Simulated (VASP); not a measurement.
# AlFe3B (Pm-3m) in VASP: single point with LDA

Aim: the single point of AlFe3B with LDA.

Everything below comes from runs of VASP 6.6.1. Logs are shortened: lines on timing, memory, paths and dates and some standing lists are left out, and cuts for length are marked.

### 1 The cell of the first run

Symmetry: Pm-3m, No. 221, cubic system. Conventional cell: a = 3.822 Å, b = 3.822 Å, c = 3.822 Å, α = 90.00°, β = 90.00°, γ = 90.00°. Al (site symmetry m-3m) has 12 Fe at 2.70 Å and 8 B at 3.31 Å within 3.6 Å. Fe (site symmetry 4/mmm) has 2 B at 1.91 Å within 2.5 Å. Within 2.5 Å of B (site symmetry m-3m) lie 6 Fe at 1.91 Å.

### 2 Single point, LDA, collinear spin

Input file INCAR:

```
SYSTEM = AlFe3B
PREC     = Accurate       ! precision mode
ENCUT    = 600            ! plane-wave cutoff, eV
EDIFF    = 1E-6           ! SCF threshold, eV
ISMEAR   = -5             ! smearing method
SIGMA    = 0.1            ! smearing width, eV
LREAL    = .False.        ! projectors in reciprocal space
LASPH    = .True.         ! aspherical terms in the spheres
NELM     = 200            ! most SCF steps
ALGO     = Normal         ! electronic algorithm
ISIF     = 2              ! what is computed and relaxed
LWAVE    = .False.        ! write WAVECAR
LCHARG   = .True.         ! write CHGCAR
ISPIN    = 2              ! spin polarisation
MAGMOM   = -0.13 1.53 1.53 1.53 -0.12 ! initial moments
LORBIT   = 11             ! projections on sites
LMAXMIX  = 4              ! l up to which the mixer works
LELF     = .True.         ! ELF
LVHAR    = .True.       
NBANDS   = 27             ! bands
GGA_COMPAT= .False.
```

Input file KPOINTS:

```
regular mesh
0
Gamma
  3 3 3
  0 0 0
```

Input file POSCAR:

```
AlFe3B
1.0
    3.8223220000      0.0000000000      0.0000000000
    0.0000000000      3.8223220000      0.0000000000
    0.0000000000      0.0000000000      3.8223220000
Al Fe B
1 3 1
Direct
    0.8480000000      0.7200000000      0.8690000000
    0.8480000000      0.2200000000      0.3690000000
    0.3480000000      0.7200000000      0.3690000000
    0.3480000000      0.2200000000      0.8690000000
    0.3480000000      0.2200000000      0.3690000000
```

Potentials or basis: VASP PAW LDA potentials, release 64 (Al, Fe, B).

Started as:

```console
$ cat potpaw_LDA.64/Al/POTCAR potpaw_LDA.64/Fe/POTCAR potpaw_LDA.64/B/POTCAR > POTCAR
$ mpirun -np 1 vasp_std > vasp.out
```

OUTCAR:

```text
SYSTEM = AlFe3B
   PREC = Accurate
   ENCUT = 600
   EDIFF = 1E-6
   ISMEAR = -5
   LREAL = .False.
   LASPH = .True.
   NELM = 200
   ISIF = 2
   ISPIN = 2
   LORBIT = 11

 ion  position               nearest neighbor table
   1  0.848  0.720  0.869-   2 2.70   3 2.70   4 2.70   2 2.70   3 2.70   2 2.70   4 2.70   2 2.70
                             3 2.70   4 2.70   3 2.70   4 2.70
   2  0.848  0.220  0.369-   5 1.91   5 1.91   4 2.70   1 2.70   1 2.70   4 2.70   1 2.70   3 2.70
                             1 2.70   3 2.70   4 2.70   3 2.70   4 2.70   3 2.70
   3  0.348  0.720  0.369-   5 1.91   5 1.91   4 2.70   1 2.70   1 2.70   4 2.70   2 2.70   4 2.70
                             2 2.70   4 2.70   1 2.70   2 2.70   1 2.70   2 2.70
   4  0.348  0.220  0.869-   5 1.91   5 1.91   3 2.70   1 2.70   2 2.70   3 2.70   2 2.70   1 2.70
                             3 2.70   3 2.70   1 2.70   2 2.70   2 2.70   1 2.70
   5  0.348  0.220  0.369-   2 1.91   3 1.91   4 1.91   4 1.91   3 1.91   2 1.91

  LATTYP: Found a simple cubic cell.
 ALAT       =     3.8223220000

  Lattice vectors:

 A1 = (   3.8223220000,   0.0000000000,   0.0000000000)
 A2 = (   0.0000000000,   3.8223220000,   0.0000000000)
 A3 = (   0.0000000000,   0.0000000000,   3.8223220000)

Analysis of symmetry for initial positions (statically):
=====================================================================
 Subroutine PRICEL returns:
 Original cell was already a primitive cell.

 Routine SETGRP: Setting up the symmetry group for a
 simple cubic supercell.

 Subroutine GETGRP returns: Found 48 space group operations
 (whereof  1 operations were pure point group operations)
 out of a pool of 48 trial point group operations.

The static configuration has the point symmetry C_1 .
 The point group associated with its full space group is O_h .

Analysis of symmetry for dynamics (positions and initial velocities):
=====================================================================
 Subroutine PRICEL returns:
 Original cell was already a primitive cell.

 Routine SETGRP: Setting up the symmetry group for a
 simple cubic supercell.

 Subroutine GETGRP returns: Found 48 space group operations
 (whereof  1 operations were pure point group operations)
 out of a pool of 48 trial point group operations.

The dynamic configuration has the point symmetry C_1 .
 The point group associated with its full space group is O_h .

Analysis of structural, dynamic, and magnetic symmetry:
=====================================================================
 Subroutine PRICEL returns:
 Original cell was already a primitive cell.

 Routine SETGRP: Setting up the symmetry group for a
 simple cubic supercell.

 Subroutine GETGRP returns: Found 48 space group operations
 (whereof  1 operations were pure point group operations)
 out of a pool of 48 trial point group operations.

The overall configuration has the point symmetry C_1 .
 The point group associated with its full space group is O_h .

 Subroutine INISYM returns: Found 48 space group operations
 (whereof  1 operations are pure point group operations),
 and found     1 'primitive' translations

----------------------------------------------------------------------------------------

                                     Primitive cell

  volume of cell :      55.8447

  direct lattice vectors                    reciprocal lattice vectors
     3.822322000  0.000000000  0.000000000     0.261621077  0.000000000  0.000000000
     0.000000000  3.822322000  0.000000000     0.000000000  0.261621077  0.000000000
     0.000000000  0.000000000  3.822322000     0.000000000  0.000000000  0.261621077

  length of vectors
     3.822322000  3.822322000  3.822322000     0.261621077  0.261621077  0.261621077

  position of ions in fractional coordinates (direct lattice)
     0.848000000  0.720000000  0.869000000
     0.848000000  0.220000000  0.369000000
     0.348000000  0.720000000  0.369000000
     0.348000000  0.220000000  0.869000000
     0.348000000  0.220000000  0.369000000

  ion indices of the primitive-cell ions
   primitive index   ion index
                 1           1
                 2           2
                 3           3
                 4           4
[... 31 lines left out ...]
            Coordinates               Weight
  0.000000  0.000000  0.000000      1.000000
  0.333333  0.000000  0.000000      6.000000
  0.333333  0.333333  0.000000     12.000000
  0.333333  0.333333  0.333333      8.000000
   k-points           NKPTS =      4   k-points in BZ     NKDIM =      4   number of bands    NBANDS=     27
   number of dos      NEDOS =    301   number of ions     NIONS =      5
   total plane-waves  NPLWV =  32768
   dimension x,y,z NGX =    32 NGY =   32 NGZ =   32
   dimension x,y,z NGXF=    64 NGYF=   64 NGZF=   64
   ions per type =               1   3   1
   NGX,Y,Z   is equivalent  to a cutoff of  13.92, 13.92, 13.92 a.u.
   NGXF,Y,Z  is equivalent  to a cutoff of  27.84, 27.84, 27.84 a.u.
 SYSTEM =  AlFe3B
   PREC   = accura    normal or accurate (medium, high low for compatibility)
   ISTART =      0    job   : 0-new  1-cont  2-samecut
   ICHARG =      2    charge: 1-file 2-atom 10-const
   ISPIN  =      2    spin polarized calculation?
   LNONCOLLINEAR =      F non collinear calculations
   LSORBIT =      F    spin-orbit coupling
   LASPH  =      T    aspherical Exc in radial PAW
   ENCUT  =  600.0 eV  44.10 Ry    6.64 a.u.   7.63  7.63  7.63*2*pi/ulx,y,z
   NELM   =    200;   NELMIN=  2; NELMDL= -5     # of ELM steps
   EDIFF  = 0.1E-05   stopping-criterion for ELM
   LREAL  =      F    real-space projection
   EDIFFG = 0.1E-04   stopping-criterion for IOM
   NSW    =      0    number of steps for IOM
   IBRION =     -1    ionic relax: 0-MD 1-quasi-New 2-CG
   NFREE  =      0    steps in history (QN), initial steepest desc. (CG)
   ISIF   =      2    stress and relaxation
   ISYM   =      2    0-nonsym 1-usesym 2-fastsym
   POTIM  = 0.5000    time-step for ionic-motion
   TEBEG  =    0.0;   TEEND  =   0.0 temperature during run
   PSTRESS=    0.0 pullay stress
   NELECT =      30.0000    total number of electrons
   NUPDOWN=      -1.0000    fix difference up-down
   EMIN   =  10.00;   EMAX   =-10.00  energy-range for DOS
   EFERMI =   0.00;   METHOD = LEGACY
   ISMEAR =    -5;   SIGMA  =   0.10  broadening in eV -4-tet -1-fermi 0-gaus
   EFERMI_NEDOS =   21; number of points for ismear=-14 and -15
   IALGO  =     38    algorithm
   IMIX   =      4    mixing-type and parameters
     AMIX     =   0.40;   BMIX     =  1.00
     AMIX_MAG =   1.60;   BMIX_MAG =  1.00
  volume/ion in A,a.u.               =      11.17        75.37
  Fermi-wavevector in a.u.,A,eV,Ry     =   1.330826  2.514897 24.097253  1.771098
  Thomas-Fermi vector in A             =   2.459884
   LORBIT       =     11    0 simple, 1 ext, 2 COOP (PROOUT), +10 PAW based schemes
   GGA     = CA    functional components
   LHFCALC =     F    Hartree Fock is set to
   AEXX    =    0.0000 exact exchange contribution
   IVDW    =     0    specifies the selected vdW correction
   LEPSILON=     F    determine dielectric tensor
   LRPA    =     F    only Hartree local field effects (RPA)
 spin polarized calculation
 Fermi weights with tetrahedron method with Bloechl corrections
  energy-cutoff  :      600.00
  volume of cell :       55.84
 maximum number of plane-waves:      1875
 NGX is ok and might be reduce to    30

 number of electron      30.0000002 magnetization       4.0003534

 Free energy of the ion-electron system (eV)
  ---------------------------------------------------
  ext. energy  EPLUGINS =         0.00000000
  ---------------------------------------------------
  free energy    TOTEN  =       -40.24532752 eV

  energy without entropy =      -40.24532752  energy(sigma->0) =      -40.24532752

 E-fermi :   6.3798     XC(G=0): -12.4798

 val. band max:        6.4241756182   @ k =   0.0000   0.0000   0.0000
 cond. band min:       6.3208873871   @ k =   0.0000   0.0000   0.0000
 fundamental gap:     -0.1032882312
 Fermi energy:         6.3798244963

 spin component 1

 k-point     1 :       0.0000    0.0000    0.0000
  band No.  band energies     occupation
      1      -4.2860      1.00000
      2      -0.2566      1.00000
      3       2.9837      1.00000
      4       2.9837      1.00000
      5       2.9837      1.00000
      6       3.1526      1.00000
[... 109 lines left out ...]
     26      16.5919      0.00000
     27      18.2815      0.00000
 Fermi energy:         6.3798244963

 spin component 2

 k-point     1 :       0.0000    0.0000    0.0000
  band No.  band energies     occupation
      1      -4.1996      1.00000
      2       0.0411      1.00000
      3       3.9686      1.00000
      4       3.9686      1.00000
      5       3.9686      1.00000
      6       3.9925      1.00000
[... 109 lines left out ...]
     26      16.7938      0.00000
     27      18.4250      0.00000

------------------------ aborting loop because EDIFF is reached ----------------------------------------

  FORCE on cell =-STRESS in cart. coord.  units (eV):
  Direction    XX          YY          ZZ          XY          YZ          ZX
  --------------------------------------------------------------------------------------
  -------------------------------------------------------------------------------------
  Total       -4.5906236     -4.5906236     -4.5906236      0.0000000      0.0000000     -0.0000000
  in kB     -131.7044511   -131.7044511   -131.7044511      0.0000000      0.0000000     -0.0000000
  external PRESSURE =    -131.7044511 kB  Pullay stress =       0.0000000 kB

 VOLUME and BASIS-vectors are now :
 -----------------------------------------------------------------------------
  energy-cutoff  :      600.00
  volume of cell :       55.84
      direct lattice vectors                 reciprocal lattice vectors
     3.822322000  0.000000000  0.000000000     0.261621077  0.000000000  0.000000000
     0.000000000  3.822322000  0.000000000     0.000000000  0.261621077  0.000000000
     0.000000000  0.000000000  3.822322000     0.000000000  0.000000000  0.261621077

 POSITION                                       TOTAL-FORCE (eV/Angst)
 -----------------------------------------------------------------------------------
      3.24133      2.75207      3.32160         0.000000      0.000000      0.000000
      3.24133      0.84091      1.41044         0.000000      0.000000      0.000000
      1.33017      2.75207      1.41044         0.000000      0.000000      0.000000
      1.33017      0.84091      3.32160         0.000000      0.000000      0.000000
      1.33017      0.84091      1.41044         0.000000      0.000000      0.000000
 -----------------------------------------------------------------------------------
    total drift:                                0.000042      0.000007     -0.000037

  FREE ENERGIE OF THE ION-ELECTRON SYSTEM (eV)
  ---------------------------------------------------
  free  energy   TOTEN  =       -40.2453275238 eV

  energy  without entropy=      -40.2453275238  energy(sigma->0) =      -40.24532752

 total charge

# of ion       s       p       d       tot
------------------------------------------
    1        0.395   0.351   0.000   0.746
    2        0.448   0.600   6.428   7.475
    3        0.448   0.600   6.428   7.475
    4        0.448   0.600   6.428   7.475
    5        0.807   1.316   0.000   2.124
--------------------------------------------------
tot          2.545   3.467  19.283  25.295

 magnetization (x)

# of ion       s       p       d       tot
------------------------------------------
    1       -0.014  -0.037   0.000  -0.051
    2       -0.003  -0.016   1.420   1.401
    3       -0.003  -0.016   1.420   1.401
    4       -0.003  -0.016   1.420   1.401
    5       -0.015  -0.090   0.000  -0.104
--------------------------------------------------
tot         -0.038  -0.175   4.261   4.048
```

It took 11 s on 1 thread of Intel Xeon 8481C, shared host; peak memory 0.17 GiB.

What came out:

* Free energy: -40.2453 eV
* Pressure: -13.2 GPa
* Band gap on the k mesh: zero (filled and empty bands overlap)
* Net moment: 4.00 μB per cell
* Site moments: Al -0.05; Fe +1.40; B -0.10 μB
* Valence electrons inside the program's atomic spheres: Al 0.75; Fe 7.47; B 2.12

Caveat: the k points lie up to 0.55 Å⁻¹ apart; tetrahedron occupations give inexact forces and stress in metals.
